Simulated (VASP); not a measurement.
# Si (a cell with a defect) in VASP: single point with PBE+D3(BJ)

Aim: the single point of Si (a cell with a defect) with PBE+D3(BJ).

All numbers are computed with VASP 6.6.1; they aren't measurements. Logs are shortened: lines on timing, memory, paths and dates and some standing lists are left out, and cuts for length are marked.

### Step 1. The cell of the first run

The cell holds a defect, 17 atoms: a = 7.679 Å, b = 7.679 Å, c = 7.679 Å, α = 60.00°, β = 60.00°, γ = 60.00°.

### Step 2. Single point, PBE+D3(BJ)

Input file INCAR:

```
SYSTEM = Si
  PREC = Accurate
  ENCUT = 400
  EDIFF = 1E-6
  ISMEAR = 0
  SIGMA = 0.05
  LREAL = .False.
  LASPH = .True.
  NELM = 120
  ALGO = Normal
  ISIF = 2
  LWAVE = .False.
  LCHARG = .False.
  GGA = PE
  IVDW = 12
  NBANDS = 48
  GGA_COMPAT = .False.
```

Input file KPOINTS:

```
Automatic mesh
0
Gamma
  2 2 2
  0 0 0
```

Input file POSCAR:

```
Si
1.0
    0.0000000000      5.4300000000      5.4300000000
    5.4300000000      0.0000000000      5.4300000000
    5.4300000000      5.4300000000      0.0000000000
Si
17
Direct
    0.0014736648      0.0010419890     -0.0091662983
    0.1263650092      0.1273974217      0.1186016575
    0.0013748619      0.0003453959      0.4977223757
    0.1235604052      0.1297709024      0.6184298343
    0.0014483425      0.5063807551     -0.0092002762
    0.1230691529      0.6285124309      0.1195792818
   -0.0000429098      0.5032959484      0.4932248619
    0.1235527624      0.6280266114      0.6184137201
    0.4948040516      0.0043791897     -0.0039823204
    0.6215953039      0.1258965930      0.1164733886
    0.4960229282      0.0003982505      0.4973402394
    0.6215574586      0.1253627993      0.6274983425
    0.4958805709      0.5067829650     -0.0097006446
    0.6216139042      0.6356135359      0.1165722836
    0.4959905157      0.5059684162      0.4973617864
    0.6263874770      0.6278900552      0.6175425414
    0.7439515654      0.2545191529      0.2463631676
```

Potentials or basis: VASP PAW PBE potentials, release 64 (Si).

Run with:

```sh
$ cat potpaw_PBE.64/Si/POTCAR > POTCAR
$ mpirun -np 1 vasp_std > vasp.out
```

OUTCAR:

```text
SYSTEM = Si
   PREC = Accurate
   ENCUT = 400
   EDIFF = 1E-6
   ISMEAR = 0
   LREAL = .False.
   LASPH = .True.
   NELM = 120
   ISIF = 2
   GGA = PE
   IVDW = 12
 IVDW          = 12

 ion  position               nearest neighbor table
   1  0.001  0.001  0.991-   4 2.34   6 2.34   2 2.38  10 2.38  17 2.76
   2  0.126  0.127  0.119-   9 2.31   5 2.38   1 2.38   3 2.38  17 2.40
   3  0.001  0.000  0.498-   4 2.33   8 2.33   2 2.38  12 2.38  17 2.76
   4  0.124  0.130  0.618-   3 2.33   1 2.34  11 2.34   7 2.34
   5  0.001  0.506  0.991-   8 2.34   6 2.34   2 2.38  14 2.38  17 2.77
   6  0.123  0.629  0.120-   1 2.34   5 2.34  13 2.34   7 2.34
   7  1.000  0.503  0.493-   8 2.34   4 2.34  16 2.34   6 2.34
   8  0.124  0.628  0.618-   3 2.33   5 2.34  15 2.34   7 2.34
   9  0.495  0.004  0.996-   2 2.31  12 2.31  10 2.31  14 2.31
  10  0.622  0.126  0.116-   9 2.31   1 2.38  11 2.39  13 2.39  17 2.39
  11  0.496  0.000  0.497-   4 2.34  16 2.34  12 2.39  10 2.39  17 2.73
  12  0.622  0.125  0.627-   9 2.31   3 2.38  15 2.39  11 2.39  17 2.39
  13  0.496  0.507  0.990-  16 2.34   6 2.34  14 2.39  10 2.39  17 2.74
  14  0.622  0.636  0.117-   9 2.31   5 2.38  15 2.39  13 2.39  17 2.39
  15  0.496  0.506  0.497-   8 2.34  16 2.34  12 2.39  14 2.39  17 2.73
  16  0.626  0.628  0.618-  15 2.34  11 2.34  13 2.34   7 2.34
  17  0.744  0.255  0.246-  10 2.39  14 2.39  12 2.39   2 2.40  11 2.73  15 2.73  13 2.74   3 2.76
                             1 2.76   5 2.77

  LATTYP: Found a face centered cubic cell.
 ALAT       =    10.8600000000

  Lattice vectors:

 A1 = (   0.0000000000,   5.4300000000,   5.4300000000)
 A2 = (   5.4300000000,   0.0000000000,   5.4300000000)
 A3 = (   5.4300000000,   5.4300000000,   0.0000000000)

Analysis of symmetry for initial positions (statically):
=====================================================================
 Subroutine PRICEL returns:
 Original cell was already a primitive cell.

 Routine SETGRP: Setting up the symmetry group for a
 face centered cubic supercell.

 Subroutine GETGRP returns: Found  1 space group operations
 (whereof  1 operations were pure point group operations)
 out of a pool of 48 trial point group operations.

The static configuration has the point symmetry C_1 .

Analysis of symmetry for dynamics (positions and initial velocities):
=====================================================================
 Subroutine PRICEL returns:
 Original cell was already a primitive cell.

 Routine SETGRP: Setting up the symmetry group for a
 face centered cubic supercell.

 Subroutine GETGRP returns: Found  1 space group operations
 (whereof  1 operations were pure point group operations)
 out of a pool of 48 trial point group operations.
[... 123 lines left out ...]
   TEBEG  =    0.0;   TEEND  =   0.0 temperature during run
   PSTRESS=    0.0 pullay stress
   NELECT =      68.0000    total number of electrons
   NUPDOWN=      -1.0000    fix difference up-down
   EMIN   =  10.00;   EMAX   =-10.00  energy-range for DOS
   EFERMI =   0.00;   METHOD = LEGACY
   ISMEAR =     0;   SIGMA  =   0.05  broadening in eV -4-tet -1-fermi 0-gaus
   EFERMI_NEDOS =   21; number of points for ismear=-14 and -15
   IALGO  =     38    algorithm
   IMIX   =      4    mixing-type and parameters
     AMIX     =   0.40;   BMIX     =  1.00
     AMIX_MAG =   1.60;   BMIX_MAG =  1.00
  volume/ion in A,a.u.               =      18.84       127.11
  Fermi-wavevector in a.u.,A,eV,Ry     =   0.976715  1.845724 12.979587  0.953973
  Thomas-Fermi vector in A             =   2.107356
   LORBIT       =      0    0 simple, 1 ext, 2 COOP (PROOUT), +10 PAW based schemes
   GGA     = PE    functional components
   LHFCALC =     F    Hartree Fock is set to
   AEXX    =    0.0000 exact exchange contribution
   IVDW    =    12    specifies the selected vdW correction
   LEPSILON=     F    determine dielectric tensor
   LRPA    =     F    only Hartree local field effects (RPA)
 non-spin polarized calculation
 Gauss-broadening in eV      SIGMA  =   0.05
  energy-cutoff  :      400.00
  volume of cell :      320.21
 maximum number of plane-waves:      5817
   NGX = 25   NGY = 25   NGZ = 25

 number of electron      67.9999999 magnetization

 Free energy of the ion-electron system (eV)
  ---------------------------------------------------
  ext. energy  EPLUGINS =         0.00000000
  ---------------------------------------------------
  free energy    TOTEN  =       -87.98410617 eV

  energy without entropy =      -87.97413847  energy(sigma->0) =      -87.97912232

 E-fermi :   6.9105     XC(G=0):  -9.6744

 val. band max:        6.6834007545   @ k =   0.0000   0.0000   0.0000
 cond. band min:       6.9257112303   @ k =   0.5000   0.0000   0.5000
 fundamental gap:      0.2423104758
 Fermi energy:         6.9104851455

 k-point     1 :       0.0000    0.0000    0.0000
  band No.  band energies     occupation
      1      -6.3198      2.00000
      2      -3.7753      2.00000
      3      -3.6312      2.00000
      4      -3.6292      2.00000
      5      -3.6239      2.00000
      6      -2.8063      2.00000
[... 381 lines left out ...]
     45      10.1175      0.00000
     46      10.1322      0.00000
 [bands above 46 left out]

------------------------ aborting loop because EDIFF is reached ----------------------------------------

 Edisp (eV)   -5.64337

 E8    (eV) :    -2.3346

  FORCE on cell =-STRESS in cart. coord.  units (eV):
  Direction    XX          YY          ZZ          XY          YZ          ZX
  --------------------------------------------------------------------------------------
  -------------------------------------------------------------------------------------
  Total       4.76231     4.74804     4.76460     0.02169    -0.00869     0.02399
  in kB      23.82864    23.75722    23.84007     0.10851    -0.04348     0.12002
  external pressure =       23.81 kB  Pullay stress =        0.00 kB

 VOLUME and BASIS-vectors are now :
 -----------------------------------------------------------------------------
  energy-cutoff  :      400.00
  volume of cell :      320.21
      direct lattice vectors                 reciprocal lattice vectors
     0.000000000  5.430000000  5.430000000    -0.092081031  0.092081031  0.092081031
     5.430000000  0.000000000  5.430000000     0.092081031 -0.092081031  0.092081031
     5.430000000  5.430000000  0.000000000     0.092081031  0.092081031 -0.092081031

 POSITION                                       TOTAL-FORCE (eV/Angst)
 -----------------------------------------------------------------------------------
      5.38589      5.38823      0.01366        -0.005804     -0.009832     -0.030229
      1.33578      1.33017      1.37793        -0.021958      0.017739      0.021314
      2.70451      2.71010      0.00934         0.009256     -0.002104     -0.009017
      4.06273      4.02901      1.37559         0.000606      0.010098      0.006529
      8.12969      5.38791      2.75751         0.031912     -0.008674      0.004532
      4.06214      1.31758      4.08109        -0.017188      0.019990      0.017394
[... 9 lines left out ...]
      6.76270      6.75454      6.81073         0.022447      0.009800     -0.021614
      2.71979      5.37741      5.42170        -0.009250      0.004390      0.017504
 -----------------------------------------------------------------------------------
    total drift:                                0.000112     -0.000008     -0.000121

  FREE ENERGIE OF THE ION-ELECTRON SYSTEM (eV)
  ---------------------------------------------------
  free  energy   TOTEN  =       -93.6274800939 eV

  energy  without entropy=      -93.6175123885  energy(sigma->0) =      -93.62249624
```

Wall time 1.7 min (1 thread of Intel Xeon 8481C, shared host); peak memory 0.34 GiB.

Results:

```yaml
Free_energy: -93.6275 eV
Pressure: 2.4 GPa
Largest_force: 0.035 eV/Å
Band_gap_on_the_k_mesh: zero (bands 34 and 35 overlap by 0.25 eV)
Dispersion_energy_per_atom: -0.332 eV
```

Forces on the atoms (eV/Å):
```
Si  -0.006 -0.010 -0.030
Si  -0.022  0.018  0.021
Si   0.009 -0.002 -0.009
Si   0.001  0.010  0.007
Si   0.032 -0.009  0.005
Si  -0.017  0.020  0.017
Si   0.003 -0.019 -0.004
Si  -0.006  0.009 -0.001
Si  -0.008  0.030  0.007
Si   0.020 -0.023 -0.005
Si  -0.019 -0.003  0.002
Si   0.002 -0.024 -0.003
Si   0.000  0.010 -0.001
Si   0.002 -0.020 -0.021
Si  -0.004 -0.002  0.020
Si   0.022  0.010 -0.022
Si  -0.009  0.004  0.018
```

Caveat: the k points lie up to 0.50 Å⁻¹ apart.

The gap in the log of VASP goes by the Fermi energy; the results here count the filled bands.